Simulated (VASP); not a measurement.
# Mg2Al4O8F (a cell with a defect) in VASP: settings compared

Mg2Al4O8F (a cell with a defect) is run at these levels: revPBE, PBE, PBEsol; tasks: single point.

Everything below comes from runs of VASP 6.6.1. Logs are shortened: lines on timing, memory, paths and dates and some standing lists are left out, and cuts for length are marked.

### Step 1. The cell of the first run

The cell holds a defect, 15 atoms: a = 5.732 Å, b = 5.732 Å, c = 5.732 Å, α = 60.00°, β = 60.00°, γ = 60.00°.

### Step 2. Single point, revPBE

INCAR

```
SYSTEM = Mg2Al4O8F
PREC = Accurate
ENCUT = 520
EDIFF = 1E-6
ISMEAR = -1
SIGMA = 0.05
LREAL = .False.
LASPH = .True.
NELM = 120
ALGO = Normal
ISIF = 2
LWAVE = .False.
LCHARG = .False.
GGA = RE
NELECT = 72.0
NBANDS = 48
GGA_COMPAT = .False.
```

KPOINTS

```
Automatic mesh
0
Gamma
  2 2 2
  0.5 0.5 0.5
```

POSCAR

```
Mg2Al4O8F
1.0
    0.0000000000      4.0529420000      4.0529420000
    4.0529420000      0.0000000000      4.0529420000
    4.0529420000      4.0529420000      0.0000000000
Mg Al O F
2 4 8 1
Direct
    0.1264670000      0.1265950000      0.1235080000
    0.8746580000      0.8851190000      0.8887300000
    0.4835720000      0.5161580000      0.4969500000
    0.4955270000      0.5095550000      0.9854430000
    0.5060900000      0.0143270000      0.4797990000
    0.9894020000      0.4862320000      0.5055480000
    0.2639940000      0.2761780000      0.2570680000
    0.2595150000      0.2695140000      0.7170860000
    0.2571740000      0.7033240000      0.2653900000
    0.7016920000      0.2637750000      0.2731890000
    0.7247440000      0.7526070000      0.2914940000
    0.7420550000      0.7363860000      0.7165320000
    0.7398590000      0.2916190000      0.7291730000
    0.2892950000      0.7432470000      0.7202550000
    0.6417430000      0.8609650000      0.8982070000
```

Potentials or basis: VASP PAW PBE potentials, release 64 (Mg, Al, O, F).

The run is started by

```bash
$ cat potpaw_PBE.64/Mg/POTCAR potpaw_PBE.64/Al/POTCAR potpaw_PBE.64/O/POTCAR potpaw_PBE.64/F/POTCAR > POTCAR
$ mpirun -np 1 vasp_std > vasp.out
```

OUTCAR:

```text
SYSTEM = Mg2Al4O8F
   PREC = Accurate
   ENCUT = 520
   EDIFF = 1E-6
   ISMEAR = -1
   LREAL = .False.
   LASPH = .True.
   NELM = 120
   ISIF = 2
   GGA = RE
   NELECT = 72.0

 ion  position               nearest neighbor table
   1  0.126  0.127  0.124-   8 1.90   7 1.97   9 1.98  10 1.99  15 2.52   3 3.28   6 3.29   5 3.31
                             5 3.32   4 3.34   4 3.35   3 3.36   6 3.36   2 3.41   5 3.42   4 3.42
   2  0.875  0.885  0.889-  15 1.38  11 1.89  13 1.91  14 1.95  12 2.13   5 3.21   6 3.22   4 3.27
                             4 3.29   6 3.30   3 3.35   3 3.35   5 3.41   1 3.41   4 3.46   3 3.46
   3  0.484  0.516  0.497-  14 1.83   9 1.87   8 1.91  10 1.93  11 1.95  13 1.98   4 2.82   6 2.84
                             5 2.86   5 2.87   6 2.90   4 2.92   1 3.28   2 3.35   2 3.35   1 3.36
   4  0.496  0.510  0.985-   7 1.90  14 1.92  13 1.93  12 1.93   9 1.94  10 2.02  15 2.30   6 2.79
                             3 2.82   5 2.84   5 2.90   3 2.92   6 2.94   2 3.27   2 3.29   1 3.34
   5  0.506  0.014  0.480-  10 1.81  11 1.84   7 1.89  12 1.93  14 1.98   8 2.00  15 2.49   4 2.84
                             6 2.84   3 2.86   3 2.87   4 2.90   6 2.90   2 3.21   1 3.31   1 3.32
   6  0.989  0.486  0.506-  13 1.81  12 1.87   7 1.88  11 1.95   8 1.96   9 1.97   4 2.79   5 2.84
                             3 2.84   3 2.90   5 2.90   4 2.94   2 3.22   1 3.29   2 3.30   1 3.36
   7  0.264  0.276  0.257-   6 1.88   5 1.89   4 1.90   1 1.97
   8  0.260  0.270  0.717-   1 1.90   3 1.91   6 1.96   5 2.00
   9  0.257  0.703  0.265-   3 1.87   4 1.94   6 1.97   1 1.98
  10  0.702  0.264  0.273-   5 1.81   3 1.93   1 1.99   4 2.02
  11  0.725  0.753  0.291-   5 1.84   2 1.89   3 1.95   6 1.95
  12  0.742  0.736  0.717-  15 1.29   6 1.87   4 1.93   5 1.93   2 2.13
  13  0.740  0.292  0.729-   6 1.81   2 1.91   4 1.93   3 1.98
  14  0.289  0.743  0.720-   3 1.83   4 1.92   2 1.95   5 1.98
  15  0.642  0.861  0.898-  12 1.29   2 1.38   4 2.30   5 2.49   1 2.52

 -----------------------------------------------------------------------------
|                                                                             |
|           W    W    AA    RRRRR   N    N  II  N    N   GGGG   !!!           |
|           W    W   A  A   R    R  NN   N  II  NN   N  G    G  !!!           |
|           W    W  A    A  R    R  N N  N  II  N N  N  G       !!!           |
|           W WW W  AAAAAA  RRRRR   N  N N  II  N  N N  G  GGG   !            |
|           WW  WW  A    A  R   R   N   NN  II  N   NN  G    G                |
|           W    W  A    A  R    R  N    N  II  N    N   GGGG   !!!           |
|                                                                             |
|     The distance between some ions is very small. Please check the          |
|     nearest-neighbor list in the OUTCAR file.                               |
|     I HOPE YOU KNOW WHAT YOU ARE DOING!                                     |
|                                                                             |
 -----------------------------------------------------------------------------

  LATTYP: Found a face centered cubic cell.
 ALAT       =     8.1058840000

  Lattice vectors:

 A1 = (   0.0000000000,   4.0529420000,   4.0529420000)
 A2 = (   4.0529420000,   0.0000000000,   4.0529420000)
 A3 = (   4.0529420000,   4.0529420000,   0.0000000000)

Analysis of symmetry for initial positions (statically):
=====================================================================
 Subroutine PRICEL returns:
 Original cell was already a primitive cell.

 Routine SETGRP: Setting up the symmetry group for a
 face centered cubic supercell.

 Subroutine GETGRP returns: Found  1 space group operations
 (whereof  1 operations were pure point group operations)
 out of a pool of 48 trial point group operations.

The static configuration has the point symmetry C_1 .

Analysis of symmetry for dynamics (positions and initial velocities):
=====================================================================
 Subroutine PRICEL returns:
 Original cell was already a primitive cell.

 Routine SETGRP: Setting up the symmetry group for a
 face centered cubic supercell.

 Subroutine GETGRP returns: Found  1 space group operations
 (whereof  1 operations were pure point group operations)
 out of a pool of 48 trial point group operations.

The dynamic configuration has the point symmetry C_1 .

 Subroutine INISYM returns: Found  1 space group operations
 (whereof  1 operations are pure point group operations),
 and found     1 'primitive' translations

----------------------------------------------------------------------------------------

                                     Primitive cell

  volume of cell :     133.1500

  direct lattice vectors                    reciprocal lattice vectors
     0.000000000  4.052942000  4.052942000    -0.123367174  0.123367174  0.123367174
     4.052942000  0.000000000  4.052942000     0.123367174 -0.123367174  0.123367174
     4.052942000  4.052942000  0.000000000     0.123367174  0.123367174 -0.123367174

  length of vectors
     5.731725544  5.731725544  5.731725544     0.213678213  0.213678213  0.213678213
[... 28 lines left out ...]
                 9           9
                10          10
                11          11
                12          12
                13          13
                14          14
                15          15

----------------------------------------------------------------------------------------

 KPOINTS: Automatic mesh

Automatic generation of k-mesh.
 Grid dimensions read from file:
 generate k-points for:    2    2    2

 Generating k-lattice:

  Cartesian coordinates                     Fractional coordinates (reciprocal lattice)
    -0.061683587  0.061683587  0.061683587     0.500000000  0.000000000  0.000000000
     0.061683587 -0.061683587  0.061683587     0.000000000  0.500000000  0.000000000
     0.061683587  0.061683587 -0.061683587     0.000000000  0.000000000  0.500000000

  Length of vectors
     0.106839106  0.106839106  0.106839106

  Shift w.r.t. Gamma in fractional coordinates (k-lattice)
     0.500000000  0.500000000  0.500000000

 Subroutine IBZKPT returns following result:
 ===========================================

 Found     16 irreducible k-points:

 Following reciprocal coordinates:
            Coordinates               Weight
  0.250000  0.250000  0.250000      2.000000
  0.250000  0.000000  0.000000      2.000000
  0.000000  0.000000 -0.250000      2.000000
  0.000000  0.250000  0.000000      2.000000
 -0.250000  0.250000  0.250000      2.000000
  0.250000 -0.250000  0.250000      2.000000
[... 8 lines left out ...]
  0.000000  0.250000  0.500000      2.000000
  0.500000  0.250000  0.000000      2.000000
   k-points           NKPTS =     16   k-points in BZ     NKDIM =     16   number of bands    NBANDS=     48
   number of dos      NEDOS =    301   number of ions     NIONS =     15
   total plane-waves  NPLWV = 110592
   dimension x,y,z NGX =    48 NGY =   48 NGZ =   48
   dimension x,y,z NGXF=    96 NGYF=   96 NGZF=   96
   ions per type =               2   4   8   1
   NGX,Y,Z   is equivalent  to a cutoff of  13.92, 13.92, 13.92 a.u.
   NGXF,Y,Z  is equivalent  to a cutoff of  27.84, 27.84, 27.84 a.u.
 SYSTEM =  Mg2Al4O8F
   PREC   = accura    normal or accurate (medium, high low for compatibility)
   ISTART =      0    job   : 0-new  1-cont  2-samecut
   ICHARG =      2    charge: 1-file 2-atom 10-const
   ISPIN  =      1    spin polarized calculation?
   LNONCOLLINEAR =      F non collinear calculations
   LSORBIT =      F    spin-orbit coupling
   LASPH  =      T    aspherical Exc in radial PAW
   ENCUT  =  520.0 eV  38.22 Ry    6.18 a.u.  10.66 10.66 10.66*2*pi/ulx,y,z
   NELM   =    120;   NELMIN=  2; NELMDL= -5     # of ELM steps
   EDIFF  = 0.1E-05   stopping-criterion for ELM
   LREAL  =      F    real-space projection
   EDIFFG = 0.1E-04   stopping-criterion for IOM
   NSW    =      0    number of steps for IOM
   IBRION =     -1    ionic relax: 0-MD 1-quasi-New 2-CG
   NFREE  =      0    steps in history (QN), initial steepest desc. (CG)
   ISIF   =      2    stress and relaxation
   ISYM   =      2    0-nonsym 1-usesym 2-fastsym
   POTIM  = 0.5000    time-step for ionic-motion
   TEBEG  =    0.0;   TEEND  =   0.0 temperature during run
   PSTRESS=    0.0 pullay stress
   NELECT =      72.0000    total number of electrons
   NUPDOWN=      -1.0000    fix difference up-down
   EMIN   =  10.00;   EMAX   =-10.00  energy-range for DOS
   EFERMI =   0.00;   METHOD = LEGACY
   ISMEAR =    -1;   SIGMA  =   0.05  broadening in eV -4-tet -1-fermi 0-gaus
   EFERMI_NEDOS =   21; number of points for ismear=-14 and -15
   IALGO  =     38    algorithm
   IMIX   =      4    mixing-type and parameters
     AMIX     =   0.40;   BMIX     =  1.00
     AMIX_MAG =   1.60;   BMIX_MAG =  1.00
  volume/ion in A,a.u.               =       8.88        59.90
  Fermi-wavevector in a.u.,A,eV,Ry     =   1.333742  2.520408 24.202978  1.778869
  Thomas-Fermi vector in A             =   2.462577
   LORBIT       =      0    0 simple, 1 ext, 2 COOP (PROOUT), +10 PAW based schemes
   GGA     = RE    functional components
   LHFCALC =     F    Hartree Fock is set to
   AEXX    =    0.0000 exact exchange contribution
   IVDW    =     0    specifies the selected vdW correction
   LEPSILON=     F    determine dielectric tensor
   LRPA    =     F    only Hartree local field effects (RPA)
 non-spin polarized calculation
  energy-cutoff  :      520.00
  volume of cell :      133.15
 maximum number of plane-waves:      3596
 NGX is ok and might be reduce to    48
   NGX = 21   NGY = 21   NGZ = 21

 number of electron      72.0000006 magnetization

 Free energy of the ion-electron system (eV)
  ---------------------------------------------------
  ext. energy  EPLUGINS =         0.00000000
  ---------------------------------------------------
  free energy    TOTEN  =       -72.24529781 eV

  energy without entropy =      -72.22377091  energy(sigma->0) =      -72.23453436

 E-fermi :  11.7700     XC(G=0): -11.2368

 val. band max:       11.7502897051   @ k =   0.2500   0.5000   0.0000
 cond. band min:      11.7796136947   @ k =   0.0000   0.0000  -0.2500
 fundamental gap:      0.0293239897
 Fermi energy:        11.7699799481

 k-point     1 :       0.2500    0.2500    0.2500
  band No.  band energies     occupation
      1     -21.3177      2.00000
      2     -13.5869      2.00000
      3     -12.5971      2.00000
      4     -11.9043      2.00000
      5     -11.8574      2.00000
      6     -11.6477      2.00000
[... 805 lines left out ...]
     47      17.0806      0.00000
     48      17.3476      0.00000

------------------------ aborting loop because EDIFF is reached ----------------------------------------

  FORCE on cell =-STRESS in cart. coord.  units (eV):
  Direction    XX          YY          ZZ          XY          YZ          ZX
  --------------------------------------------------------------------------------------
  -------------------------------------------------------------------------------------
  Total       72.3626738     46.6138637     51.3467620     16.5785016     16.4447768      6.2621692
  in kB      870.7310395    560.8988147    617.8491907    199.4870447    197.8779506     75.3519022
  external PRESSURE =     683.1596816 kB  Pullay stress =       0.0000000 kB

 VOLUME and BASIS-vectors are now :
 -----------------------------------------------------------------------------
  energy-cutoff  :      520.00
  volume of cell :      133.15
      direct lattice vectors                 reciprocal lattice vectors
     0.000000000  4.052942000  4.052942000    -0.123367174  0.123367174  0.123367174
     4.052942000  0.000000000  4.052942000     0.123367174 -0.123367174  0.123367174
     4.052942000  4.052942000  0.000000000     0.123367174  0.123367174 -0.123367174

 POSITION                                       TOTAL-FORCE (eV/Angst)
 -----------------------------------------------------------------------------------
      1.01365      1.01313      1.02565        -0.056598      0.578431     -0.258600
      7.18931      7.14691      7.13227         0.697816     15.517349     18.001516
      4.10607      3.97400      4.05185        -0.759238      0.124382      0.056403
      6.05914      6.00229      4.07354         0.049908      0.387604     -0.536625
      2.00266      3.99575      2.10922        -0.077539      0.319192     -0.928875
      4.01963      6.05895      5.98066        -0.173577      0.066184      1.751811
      2.16122      2.11183      2.18929        -0.416502     -0.396731     -0.765458
      3.99863      3.95811      2.14412        -0.685475     -1.046182     -0.163795
      3.92614      2.11792      3.89284         0.294229     -0.670509     -0.179221
      2.17628      3.95114      3.91298        -0.372872     -0.146123      1.381768
      4.23168      4.11875      5.98762        -0.442614      1.112715     -0.464235
      5.88859      5.91157      5.99204       -31.650541     -8.323758     -2.856643
      4.13721      5.95390      4.18052         0.460927     -0.406552     -0.047064
      5.93149      4.09165      4.18483         0.982476      0.297939     -0.035176
      7.12982      6.24133      6.09039        32.149602     -7.413940    -14.955805
 -----------------------------------------------------------------------------------
    total drift:                                0.000110      0.000451      0.000090

  FREE ENERGIE OF THE ION-ELECTRON SYSTEM (eV)
  ---------------------------------------------------
  free  energy   TOTEN  =       -72.2452978123 eV

  energy  without entropy=      -72.2237709090  energy(sigma->0) =      -72.23453436
```

Wall time 4.1 min (1 thread of Intel Xeon 8481C, shared host); peak memory 0.36 GiB.

What came out:

```yaml
Free_energy: -72.2453 eV
Largest_force: 36.225 eV/Å
```

Forces on the atoms (eV/Å):
```
Mg   -0.057   0.578  -0.259
Mg    0.698  15.517  18.002
Al   -0.759   0.124   0.056
Al    0.050   0.388  -0.537
Al   -0.078   0.319  -0.929
Al   -0.174   0.066   1.752
O    -0.417  -0.397  -0.765
O    -0.685  -1.046  -0.164
O     0.294  -0.671  -0.179
O    -0.373  -0.146   1.382
O    -0.443   1.113  -0.464
O   -31.651  -8.324  -2.857
O     0.461  -0.407  -0.047
O     0.982   0.298  -0.035
F    32.150  -7.414 -14.956
```

Levels at points of the mesh, in eV from the Fermi level:
```tsv
k point	band 34	band 35	band 36	band 37	band 38	band 39
(0.25, 0.25, 0.25)	-7.00	-6.62	-1.08	-0.06	0.89	1.32
```

Caveat: the k points lie up to 0.67 Å⁻¹ apart; the cell carries a net charge on a neutralising background, which shifts energy and pressure; the cell is charged against a uniform background, so pressure and absolute levels hang on convention; atoms lie so close that the PAW spheres overlap strongly, which falsifies energies and pressures; the PAW data sets were made with another functional, which shifts forces and pressure a little.

### Step 3. Single point, PBE

INCAR

```
PREC = Accurate
ENCUT = 520
EDIFF = 1E-6
ISMEAR = -1
SIGMA = 0.05
LREAL = F
LASPH = T
NELM = 120
ALGO = Normal
ISIF = 2
LWAVE = F
LCHARG = F
GGA = PE
NELECT = 72.0
NBANDS = 48
GGA_COMPAT = F
```

KPOINTS is that of step 2.

POSCAR is that of step 2.

Potentials or basis: VASP PAW PBE potentials, release 64 (Mg, Al, O, F).

The run is started by

```bash
$ cat potpaw_PBE.64/Mg/POTCAR potpaw_PBE.64/Al/POTCAR potpaw_PBE.64/O/POTCAR potpaw_PBE.64/F/POTCAR > POTCAR
$ mpirun -np 1 vasp_std > vasp.out
```

Run time: 3.6 min. Hardware: 1 thread of Intel Xeon 8481C, shared host; peak memory 0.36 GiB.

Results (log left out):

```yaml
Free_energy: -77.4237 eV
Largest_force: 35.874 eV/Å
```

Forces in eV/Å, atoms in the order of the input:
```
Mg   -0.060   0.571  -0.249
Mg    0.703  15.392  17.866
Al   -0.753   0.117   0.047
Al    0.056   0.383  -0.557
Al   -0.079   0.306  -0.912
Al   -0.182   0.069   1.744
O    -0.388  -0.361  -0.735
O    -0.705  -1.045  -0.140
O     0.263  -0.633  -0.177
O    -0.346  -0.169   1.334
O    -0.409   1.115  -0.478
O   -31.343  -8.277  -2.868
O     0.486  -0.419  -0.022
O     0.945   0.331  -0.007
F    31.813  -7.382 -14.847
```

Levels at points of the mesh, in eV from the Fermi level:
```tsv
k point	band 32	band 33	band 34	band 35	band 36	band 37	band 38	band 39	band 40	band 41
(0.25, 0.25, 0.25)	-7.36	-7.18	-6.96	-6.59	-1.10	-0.06	0.85	1.27	1.71	2.35
```

Caveat: the k points lie up to 0.67 Å⁻¹ apart; the cell carries a net charge on a neutralising background, which shifts energy and pressure; the cell is charged against a uniform background, so pressure and absolute levels hang on convention; atoms lie so close that the PAW spheres overlap strongly, which falsifies energies and pressures.

### Step 4. Single point, PBEsol

INCAR

```
PREC = Accurate
ENCUT = 520
EDIFF = 1E-6
ISMEAR = -1
SIGMA = 0.05
LREAL = False
LASPH = True
NELM = 120
ALGO = Normal
ISIF = 2
LWAVE = False
LCHARG = False
GGA = PS
NBANDS = 48
NELECT = 66.0
GGA_COMPAT = False
```

KPOINTS is that of step 3.

POSCAR is that of step 3.

The run is started by

```bash
$ cat potpaw_PBE.64/Mg/POTCAR potpaw_PBE.64/Al/POTCAR potpaw_PBE.64/O/POTCAR potpaw_PBE.64/F/POTCAR > POTCAR
$ mpirun -np 1 vasp_std > vasp.out
```

It took 5.2 min on 1 thread of Intel Xeon 8481C, shared host; peak memory 0.37 GiB.

The run converged. Its results:

- Free energy: -119.0676 eV
- Largest force: 26.656 eV/Å

Forces in eV/Å, atoms in the order of the input:
```
Mg    0.579   0.103  -0.538
Mg    0.911  17.341  20.224
Al   -0.637   0.475  -0.106
Al   -0.336   0.122  -2.136
Al    0.185  -1.158  -0.820
Al   -1.996   0.549   1.342
O     0.263   0.240   0.276
O    -1.068  -1.464   0.431
O    -0.549  -0.130  -0.855
O     0.272  -0.778   0.574
O     0.674   1.738  -0.901
O    -5.202  -2.865  -0.975
O     1.230  -0.759   0.438
O     0.371   0.662   0.680
F     5.303 -14.075 -17.636
```

Levels at points of the mesh, in eV from the Fermi level:
```
           k point  band 31  band 32  band 33  band 34  band 35  band 36
(0.25, 0.25, 0.25)    -0.19    -0.13    -0.03     0.19     0.25     4.84
```

Caveat: the k points lie up to 0.67 Å⁻¹ apart; the cell carries a net charge on a neutralising background, which shifts energy and pressure; the cell is charged against a uniform background, so pressure and absolute levels hang on convention; atoms lie so close that the PAW spheres overlap strongly, which falsifies energies and pressures; the PAW data sets were made with another functional, which shifts forces and pressure a little.
